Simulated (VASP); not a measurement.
# CmF3 (Fm-3m) in VASP: a series of runs

CmF3 is run at these levels: PBE; tasks: single point.

Everything below comes from runs of VASP 6.6.1. Logs are shortened: lines on timing, memory, paths and dates and some standing lists are left out, and cuts for length are marked.

## 1. The cell of the first run

The structure is cubic, space group Fm-3m (No. 225). Conventional cell: a = 5.830 Å, b = 5.830 Å, c = 5.830 Å, α = 90.00°, β = 90.00°, γ = 90.00°. Within 3.3 Å of Cm (site symmetry m-3m) lie 14 F at 2.52 to 2.92 Å. F (site symmetry m-3m) has 8 F at 2.52 Å and 6 Cm at 2.92 Å within 3.3 Å. Within 3.3 Å of F (site symmetry -43m) lie 4 Cm at 2.52 Å and 10 F at 2.52 to 2.92 Å.

## 2. Single point, PBE, collinear spin

File INCAR:

```
SYSTEM = CmF3
PREC = Accurate ; ENCUT = 520
EDIFF = 1E-6 ; ISMEAR = 0
SIGMA = 0.05 ; LREAL = .False.
LASPH = .True. ; NELM = 150
ALGO = Fast ; ISIF = 2
LWAVE = .False. ; LCHARG = .False.
ISPIN = 2 ; MAGMOM = 7 0 0 0
LORBIT = 11 ; LMAXMIX = 6
GGA = PE ; NBANDS = 32
```

File KPOINTS:

```
regular mesh
0
Gamma
  6 6 6
  0 0 0
```

File POSCAR:

```
CmF3
1.0
    0.0000000000      2.9152308463      2.9152308463
    2.9152308463      0.0000000000      2.9152308463
    2.9152308463      2.9152308463      0.0000000000
Cm F
1 3
Direct
    0.0000000000      0.0000000000      0.0000000000
    0.5000000000      0.5000000000      0.5000000000
    0.2500000000      0.2500000000      0.2500000000
    0.7500000000      0.7500000000      0.7500000000
```

Potentials or basis: VASP PAW PBE potentials, release 64 (Cm, F).

Started as:

```sh
$ cat potpaw_PBE.64/Cm/POTCAR potpaw_PBE.64/F/POTCAR > POTCAR
$ mpirun -np 1 vasp_std > vasp.out
```

OUTCAR:

```text
SYSTEM = CmF3
   PREC = Accurate
   ENCUT = 520
   EDIFF = 1E-6
   ISMEAR = 0
   LREAL = .False.
   LASPH = .True.
   NELM = 150
   ISIF = 2
   ISPIN = 2
   LORBIT = 11
   GGA = PE

 ion  position               nearest neighbor table
   1  0.000  0.000  0.000-   4 2.52   4 2.52   4 2.52   3 2.52   4 2.52   3 2.52   3 2.52   3 2.52

   2  0.500  0.500  0.500-
   3  0.250  0.250  0.250-   1 2.52   1 2.52   1 2.52   1 2.52
   4  0.750  0.750  0.750-   1 2.52   1 2.52   1 2.52   1 2.52

  LATTYP: Found a face centered cubic cell.
 ALAT       =     5.8304616926

  Lattice vectors:

 A1 = (   0.0000000000,   2.9152308463,   2.9152308463)
 A2 = (   2.9152308463,   0.0000000000,   2.9152308463)
 A3 = (   2.9152308463,   2.9152308463,   0.0000000000)

Analysis of symmetry for initial positions (statically):
=====================================================================
 Subroutine PRICEL returns:
 Original cell was already a primitive cell.

 Routine SETGRP: Setting up the symmetry group for a
 face centered cubic supercell.

 Subroutine GETGRP returns: Found 48 space group operations
 (whereof 48 operations were pure point group operations)
 out of a pool of 48 trial point group operations.

The static configuration has the point symmetry O_h .

Analysis of symmetry for dynamics (positions and initial velocities):
=====================================================================
 Subroutine PRICEL returns:
 Original cell was already a primitive cell.

 Routine SETGRP: Setting up the symmetry group for a
 face centered cubic supercell.

 Subroutine GETGRP returns: Found 48 space group operations
 (whereof 48 operations were pure point group operations)
 out of a pool of 48 trial point group operations.

The dynamic configuration has the point symmetry O_h .

Analysis of structural, dynamic, and magnetic symmetry:
=====================================================================
 Subroutine PRICEL returns:
 Original cell was already a primitive cell.

 Routine SETGRP: Setting up the symmetry group for a
 face centered cubic supercell.

 Subroutine GETGRP returns: Found 48 space group operations
 (whereof 48 operations were pure point group operations)
 out of a pool of 48 trial point group operations.

The overall configuration has the point symmetry O_h .

 Subroutine INISYM returns: Found 48 space group operations
 (whereof 48 operations are pure point group operations),
 and found     1 'primitive' translations

----------------------------------------------------------------------------------------

                                     Primitive cell

  volume of cell :      49.5506

  direct lattice vectors                    reciprocal lattice vectors
     0.000000000  2.915230846  2.915230846    -0.171513004  0.171513004  0.171513004
     2.915230846  0.000000000  2.915230846     0.171513004 -0.171513004  0.171513004
     2.915230846  2.915230846  0.000000000     0.171513004  0.171513004 -0.171513004

  length of vectors
     4.122759000  4.122759000  4.122759000     0.297069237  0.297069237  0.297069237

  position of ions in fractional coordinates (direct lattice)
     0.000000000  0.000000000  0.000000000
     0.500000000  0.500000000  0.500000000
     0.250000000  0.250000000  0.250000000
     0.750000000  0.750000000  0.750000000

  ion indices of the primitive-cell ions
   primitive index   ion index
                 1           1
                 2           2
                 3           3
                 4           4

----------------------------------------------------------------------------------------

 KPOINTS: regular mesh

Automatic generation of k-mesh.
 Grid dimensions read from file:
 generate k-points for:    6    6    6

 Generating k-lattice:

  Cartesian coordinates                     Fractional coordinates (reciprocal lattice)
    -0.028585501  0.028585501  0.028585501     0.166666667  0.000000000  0.000000000
     0.028585501 -0.028585501  0.028585501     0.000000000  0.166666667  0.000000000
[... 46 lines left out ...]
   LEPSILON=     F    determine dielectric tensor
   LRPA    =     F    only Hartree local field effects (RPA)
 spin polarized calculation
 RMM-DIIS sequential band-by-band and
 Gauss-broadening in eV      SIGMA  =   0.05
  energy-cutoff  :      520.00
  volume of cell :       49.55
 maximum number of plane-waves:      1363
 NGX is ok and might be reduce to    32
   NGX = 15   NGY = 15   NGZ = 15

 number of electron      38.9999979 magnetization       7.0000001

 Free energy of the ion-electron system (eV)
  ---------------------------------------------------
  ext. energy  EPLUGINS =         0.00000000
  ---------------------------------------------------
  free energy    TOTEN  =       -37.64214714 eV

  energy without entropy =      -37.64214714  energy(sigma->0) =      -37.64214714

 E-fermi :   5.5236     XC(G=0): -11.3914

 val. band max:        5.2578526329   @ k =  -0.3333   0.3333   0.0000
 cond. band min:       8.4561541769   @ k =   0.5000   0.5000   0.0000
 fundamental gap:      3.1983015439
 Fermi energy:         5.5236251902

 spin component 1

 k-point     1 :       0.0000    0.0000    0.0000
  band No.  band energies     occupation
      1     -44.8109      1.00000
      2     -17.1422      1.00000
      3     -16.4422      1.00000
      4     -14.5067      1.00000
      5     -14.4518      1.00000
      6     -14.4518      1.00000
[... 533 lines left out ...]
     30      19.2747      0.00000
     31      21.1791      0.00000
 Fermi energy:         5.5236251902

 spin component 2

 k-point     1 :       0.0000    0.0000    0.0000
  band No.  band energies     occupation
      1     -41.0168      1.00000
      2     -17.0967      1.00000
      3     -16.4174      1.00000
      4     -14.4967      1.00000
      5     -11.7176      1.00000
      6     -11.7176      1.00000
[... 533 lines left out ...]
     30      19.9668      0.00000
     31      21.8206      0.00000
 [bands above 31 left out]

------------------------ aborting loop because EDIFF is reached ----------------------------------------

  FORCE on cell =-STRESS in cart. coord.  units (eV):
  Direction    XX          YY          ZZ          XY          YZ          ZX
  --------------------------------------------------------------------------------------
  -------------------------------------------------------------------------------------
  Total       -1.2138830     -1.2138830     -1.2138830      0.0000000      0.0000000      0.0000000
  in kB      -39.2498998    -39.2498998    -39.2498998      0.0000000      0.0000000      0.0000000
  external PRESSURE =     -39.2498998 kB  Pullay stress =       0.0000000 kB

 VOLUME and BASIS-vectors are now :
 -----------------------------------------------------------------------------
  energy-cutoff  :      520.00
  volume of cell :       49.55
      direct lattice vectors                 reciprocal lattice vectors
     0.000000000  2.915230846  2.915230846    -0.171513004  0.171513004  0.171513004
     2.915230846  0.000000000  2.915230846     0.171513004 -0.171513004  0.171513004
     2.915230846  2.915230846  0.000000000     0.171513004  0.171513004 -0.171513004

 POSITION                                       TOTAL-FORCE (eV/Angst)
 -----------------------------------------------------------------------------------
      0.00000      0.00000      0.00000        -0.000000      0.000000     -0.000000
      2.91523      2.91523      2.91523         0.000000      0.000000     -0.000000
      1.45762      1.45762      1.45762        -0.000000     -0.000000     -0.000000
      4.37285      4.37285      4.37285         0.000000      0.000000      0.000000
 -----------------------------------------------------------------------------------
    total drift:                                0.000000     -0.000000      0.000000

  FREE ENERGIE OF THE ION-ELECTRON SYSTEM (eV)
  ---------------------------------------------------
  free  energy   TOTEN  =       -37.6421471392 eV

  energy  without entropy=      -37.6421471392  energy(sigma->0) =      -37.64214714

 total charge

# of ion       s       p       d       f       tot
--------------------------------------------------
    1        2.088   6.247   0.388   7.062  15.786
    2        1.738   4.344   0.000   0.000   6.082
    3        1.739   4.368   0.000   0.000   6.107
    4        1.739   4.368   0.000   0.000   6.107
--------------------------------------------------
tot          7.305  19.327   0.388   7.062  34.083

 magnetization (x)

# of ion       s       p       d       f       tot
--------------------------------------------------
    1        0.011  -0.154   0.044   6.834   6.735
    2        0.001   0.004   0.000   0.000   0.005
    3        0.001   0.010   0.000   0.000   0.011
    4        0.001   0.010   0.000   0.000   0.011
--------------------------------------------------
tot          0.014  -0.130   0.044   6.834   6.762
```

Run time: 61 s. Hardware: 1 thread of Intel Xeon Platinum 8559C (Emerald Rapids), shared host; peak memory 0.24 GiB.

What came out:

- Free energy: -37.6421 eV
- Pressure: -3.9 GPa
- Band gap on the k mesh: 3.20 eV (least direct gap 3.22 eV)
- Net moment: 7.00 μB per cell
- Site moments: Cm +6.74; F +0.01 μB
- Valence electrons inside the program's atomic spheres: Cm 15.79; F 6.08, 6.11 (each value once)

Levels at points of the mesh, in eV from the valence-band top:
Spin up:
| k point | band 19 | band 20 | band 21 | band 22 | band 23 | band 24 | band 25 | band 26 | band 27 | band 28 |
| --- | --- | --- | --- | --- | --- | --- | --- | --- | --- | --- |
| (0.00, 0.00, 0.00) | -0.57 | -0.50 | -0.15 | -0.15 | -0.15 | 4.91 | 5.36 | 5.36 | 8.38 | 8.38 |
| (0.50, 0.00, 0.00) | -0.63 | -0.56 | -0.32 | -0.32 | -0.21 | 6.68 | 7.12 | 7.12 | 8.19 | 8.19 |
| (0.50, 0.50, 0.00) | -0.49 | -0.47 | -0.03 | -0.03 | -0.03 | 5.67 | 5.82 | 6.78 | 8.30 | 8.30 |
Spin down:
```tsv
k point	band 13	band 14	band 15	band 16	band 17	band 18	band 19	band 20
(0.00, 0.00, 0.00)	-3.36	-1.01	-1.01	-1.01	3.49	3.49	3.49	3.54
(0.50, 0.00, 0.00)	-3.19	-1.19	-1.19	-1.11	3.32	3.33	3.33	3.50
(0.50, 0.50, 0.00)	-2.89	-1.54	-0.92	-0.92	3.20	3.46	3.46	3.48
```

Caveat: the magnetic or orbital state may not be the lowest; the cell stands under tension; spin-orbit coupling is left out, which moves the levels of the heavy elements. A k mesh can miss the band edges.

## 3. Single point, PBE, collinear spin

This run uses another cell than the first one, of 12.01 Å³/atom.

File INCAR:

```
  PREC = Accurate
  ENCUT = 520
  EDIFF = 1E-6
  ISMEAR = 0
  SIGMA = 0.05
  LREAL = False
  LASPH = True
  NELM = 150
  ALGO = Fast
  ISIF = 2
  LWAVE = False
  LCHARG = False
  ISPIN = 2
  MAGMOM = 7.22 0 0 0
  LORBIT = 11
  LMAXMIX = 6
  GGA = PE
  NBANDS = 32
```

File KPOINTS:

```
Automatic mesh
0
Gamma
  8 8 8
```

File POSCAR:

```
CmF3
1.0
    0.0000000000      2.8854796216      2.8854796216
    2.8854796216      0.0000000000      2.8854796216
    2.8854796216      2.8854796216      0.0000000000
Cm F
1 3
Direct
    0.0000000000      0.0000000000      0.0000000000
    0.5000000000      0.5000000000      0.5000000000
    0.2500000000      0.2500000000      0.2500000000
    0.7500000000      0.7500000000      0.7500000000
```

Potentials or basis: VASP PAW PBE potentials, release 64 (Cm, F).

Started as:

```sh
$ cat potpaw_PBE.64/Cm/POTCAR potpaw_PBE.64/F/POTCAR > POTCAR
$ mpirun -np 1 vasp_std > vasp.out
```

Wall time 92 s (1 thread of Intel Xeon Platinum 8559C (Emerald Rapids), shared host); peak memory 0.24 GiB.

The run converged. Its results:

| Item | Value |
| --- | --- |
| Free energy | -37.6572 eV |
| Pressure | -0.1 GPa |
| Band gap on the k mesh | 3.17 eV (least direct gap 3.18 eV) |
| Net moment | 7.00 μB per cell |
| Site moments | Cm +6.74; F +0.01 μB |
| Valence electrons inside the program's atomic spheres | Cm 15.83; F 6.09, 6.12 (each value once) |

Levels at points of the mesh, in eV from the valence-band top:
Spin up:
```csv
k point,band 19,band 20,band 21,band 22,band 23,band 24,band 25,band 26,band 27,band 28
"(0.00, 0.00, 0.00)",-0.57,-0.48,-0.14,-0.14,-0.14,5.03,5.29,5.29,8.49,8.49
"(0.50, 0.00, 0.00)",-0.63,-0.56,-0.31,-0.31,-0.20,6.74,7.15,7.15,8.28,8.28
"(0.50, 0.50, 0.00)",-0.49,-0.47,-0.06,-0.06,-0.01,5.67,5.81,6.79,8.39,8.39
```
Spin down:
```tsv
k point	band 13	band 14	band 15	band 16	band 17	band 18	band 19	band 20
(0.00, 0.00, 0.00)	-3.63	-1.19	-1.19	-1.19	3.49	3.49	3.49	3.55
(0.50, 0.00, 0.00)	-3.40	-1.40	-1.40	-1.31	3.31	3.32	3.32	3.50
(0.50, 0.50, 0.00)	-3.12	-1.76	-1.12	-1.12	3.17	3.46	3.46	3.48
```

Caveat: the magnetic or orbital state may not be the lowest; spin-orbit coupling is left out, which moves the levels of the heavy elements. A k mesh can miss the band edges.

## 4. Single point, PBE, collinear spin (12.01 Å³/atom)

This run uses another cell than the first one, of 12.01 Å³/atom.

File INCAR:

```
SYSTEM = CmF3
PREC = Accurate ; ENCUT = 520
EDIFF = 1E-7 ; ISMEAR = 0
SIGMA = 0.05 ; LREAL = .False.
LASPH = .True. ; NELM = 150
ALGO = Normal ; ISIF = 2
LWAVE = .False. ; LCHARG = .False.
ISPIN = 2 ; MAGMOM = 7.22 0 0 0
LORBIT = 11 ; LMAXMIX = 6
GGA = PE ; NBANDS = 32
```

File KPOINTS:

```
Automatic mesh
0
Gamma
  6 6 6
  0 0 0
```

POSCAR is that of step 3.

Started as:

```sh
$ cat potpaw_PBE.64/Cm/POTCAR potpaw_PBE.64/F/POTCAR > POTCAR
$ mpirun -np 1 vasp_std > vasp.out
```

It took 50 s on 1 thread of Intel Xeon Platinum 8559C (Emerald Rapids), shared host; peak memory 0.22 GiB.

It converged, with:

| Property | Result |
| --- | --- |
| Free energy | -37.6574 eV |
| Pressure | -0.1 GPa |
| Band gap on the k mesh | 3.17 eV (least direct gap 3.18 eV) |
| Net moment | 7.00 μB per cell |
| Site moments | Cm +6.74; F +0.01 μB |
| Valence electrons inside the program's atomic spheres | Cm 15.83; F 6.09, 6.12 (each value once) |

Levels at points of the mesh, in eV from the valence-band top:
Spin up:
```tsv
k point	band 21	band 22	band 23	band 24	band 25	band 26
(0.00, 0.00, 0.00)	-0.14	-0.14	-0.14	5.03	5.28	5.28
(0.50, 0.00, 0.00)	-0.32	-0.32	-0.20	6.74	7.15	7.15
(0.50, 0.50, 0.00)	-0.07	-0.07	-0.01	5.66	5.80	6.78
```
Spin down:
| k point | band 13 | band 14 | band 15 | band 16 | band 17 | band 18 | band 19 | band 20 |
| --- | --- | --- | --- | --- | --- | --- | --- | --- |
| (0.00, 0.00, 0.00) | -3.63 | -1.20 | -1.20 | -1.20 | 3.49 | 3.49 | 3.49 | 3.55 |
| (0.50, 0.00, 0.00) | -3.41 | -1.41 | -1.41 | -1.31 | 3.31 | 3.31 | 3.31 | 3.50 |
| (0.50, 0.50, 0.00) | -3.12 | -1.76 | -1.12 | -1.12 | 3.17 | 3.45 | 3.45 | 3.48 |

Caveat: the magnetic or orbital state may not be the lowest; spin-orbit coupling is left out, which moves the levels of the heavy elements. A k mesh can miss the band edges.

## 5. Single point, PBE, collinear spin

File INCAR:

```
SYSTEM = CmF3
PREC = Accurate
ENCUT = 520
EDIFF = 1E-6
ISMEAR = 0
SIGMA = 0.05
LREAL = .False.
LASPH = .True.
NELM = 150
ALGO = Normal
ISIF = 2
LWAVE = .False.
LCHARG = .False.
ISPIN = 2
MAGMOM = 7.22 7.22 0 0 0 0 0 0
LORBIT = 11
LMAXMIX = 6
GGA = PE
NBANDS = 53
```

File KPOINTS:

```
regular mesh
0
Gamma
  6 6 6
  0 0 0
```

File POSCAR:

```
CmF3
1.0
    0.0000000000      2.8854796216      2.8854796216
    2.8854796216      0.0000000000      2.8854796216
    5.7709592432      5.7709592432      0.0000000000
Cm F
2 6
Direct
    0.0000000000      0.0000000000      0.0000000000
    0.0000000000      0.0000000000      0.5000000000
    0.5000000000      0.5000000000      0.2500000000
    0.2500000000      0.2500000000      0.1250000000
    0.7500000000      0.7500000000      0.3750000000
    0.5000000000      0.5000000000      0.7500000000
    0.2500000000      0.2500000000      0.6250000000
    0.7500000000      0.7500000000      0.8750000000
```

Started as:

```sh
$ cat potpaw_PBE.64/Cm/POTCAR potpaw_PBE.64/F/POTCAR > POTCAR
$ mpirun -np 1 vasp_std > vasp.out
```

It took 7.2 min on 1 thread of Intel Xeon Platinum 8559C (Emerald Rapids), shared host; peak memory 0.44 GiB.

The run converged. Its results:

```
Free energy                                           : -75.3149 eV
Pressure                                              : -0.1 GPa
Band gap on the k mesh                                : 3.17 eV
Net moment                                            : 14.00 μB per cell
Site moments                                          : Cm +6.74; F +0.01 μB
Valence electrons inside the program's atomic spheres : Cm 15.83; F 6.09, 6.12 (each value once)
```

Levels at points of the mesh, in eV from the valence-band top:
Spin up:
| k point | band 44 | band 45 | band 46 | band 47 | band 48 | band 49 |
| --- | --- | --- | --- | --- | --- | --- |
| (0.00, 0.00, 0.00) | -0.14 | -0.14 | -0.14 | 5.03 | 5.28 | 5.28 |
| (0.50, 0.00, 0.00) | -0.07 | -0.07 | -0.01 | 5.66 | 5.80 | 6.74 |
| (0.00, 0.00, 0.50) | -0.28 | -0.22 | -0.22 | 6.21 | 6.21 | 6.21 |
| (0.50, 0.00, 0.50) | -0.22 | -0.08 | -0.08 | 6.42 | 6.42 | 6.60 |
Spin down:
```csv
k point,band 30,band 31,band 32,band 33,band 34,band 35
"(0.00, 0.00, 0.00)",-1.20,-1.20,-1.20,3.31,3.31,3.31
"(0.50, 0.00, 0.00)",-1.31,-1.12,-1.12,3.17,3.31,3.31
"(0.00, 0.00, 0.50)",-1.28,-1.28,-1.28,3.39,3.39,3.39
"(0.50, 0.00, 0.50)",-1.26,-1.18,-1.18,3.27,3.27,3.38
```

Caveat: the magnetic or orbital state may not be the lowest; spin-orbit coupling is left out, which moves the levels of the heavy elements. A k mesh can miss the band edges.

## 6. The runs side by side

| cell | k mesh | gap on the mesh (eV) | pressure (GPa) | moment (μB) |
| --- | --- | --- | --- | --- |
| a = 4.123 Å, angles 60.0°, 4 atoms, atomic positions A | 6 × 6 × 6 | 3.20 | -3.9 | 7.00 |
| a = 4.081 Å, angles 60.0°, 4 atoms, atomic positions A | 8 × 8 × 8 | 3.17 | -0.1 | 7.00 |
| a = 4.081 Å, angles 60.0°, 4 atoms, atomic positions A | 6 × 6 × 6 | 3.17 | -0.1 | 7.00 |
| a = 4.081, b = 4.081, c = 8.161 Å, angles 60.0°, 8 atoms, atomic positions B | 6 × 6 × 6 | 3.17 | -0.1 | 14.00 |

Alike in all rows: task single point; level PBE; potentials or basis VASP PAW PBE potentials, release 64 (Cm, F); spin collinear; cutoff (eV) 520; smearing gaussian 0.05 eV.

Caveats: the magnetic or orbital state may not be the lowest; spin-orbit coupling is left out, which moves the levels of the heavy elements; the cell stands under tension (at least some runs).

Absolute energies hang on the potentials; compare differences alone.
